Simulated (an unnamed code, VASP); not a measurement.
Two plane-wave programs on SiGe2N

```
CELL_PARAMETERS angstrom
3.00343 0.00000 0.00000
-1.50172 2.60105 0.00000
0.00000 0.00000 7.47401
ATOMIC_POSITIONS crystal
Si 0.00000 0.00000 0.00000
Ge 0.66667 0.33333 0.68850
Ge 0.66667 0.33333 0.31150
N 0.33333 0.66667 0.50000
```

Change from the starting cell: species swapped into the Mn2SbAs type (P-6m2, No. 187).

Alike in both runs: functional PBE; k mesh 12 × 12 × 8; occupations gaussian, width 0.1 eV; no spin polarisation.

The unnamed code relaxed the structure, and its values are those at the end. VASP's run is a single point on that final structure, the one shown.

|  | VASP | unnamed code |
| --- | --- | --- |
| version | VASP 6.6.1 | unnamed code |
| potentials or method | VASP PAW PBE potentials, release 64 (Si, Ge_d, N) | scalar-relativistic, plane waves, PAW |
| plane-wave cutoff (eV) | 520 | 420 |
| valence electrons in the cell | 37 | 37 |

The unnamed code gave:

```
gap on the k mesh at the Fermi level (eV) : none
pressure (GPa)                            : 0.0
rms of the force components (eV/Å)        : 0.000
```

Question: Estimate VASP's values.

Answer: gap on the k mesh at the Fermi level (eV): none; pressure (GPa): 0.1; rms of the force components (eV/Å): 0.012.

A gap of «none» marks a metal or a gap that the smearing closes. With one functional, cell and mesh, what is left measures potentials, basis and numerics.

Time and hardware:

|  | unnamed code | VASP |
| --- | --- | --- |
| wall time | 169 s | not given |
| run on | 1 thread | 1 core |
| processor | Intel Xeon 6975P-C (Granite Rapids) | Intel Xeon 6975P-C (Granite Rapids) |
| launch command | `dft run input.yaml --threads 1 --pin off --max-ram 2560MiB --backend cpu --events-out ev --progress --plain --runs-dir out` | `mpirun -np 1 vasp_std > vasp.out` |

Each run was timed once on a shared host, so it is rough. The unnamed code's time covers its whole relaxation, of 22 steps. The unnamed code was a development build. These times show the scale of the cost.
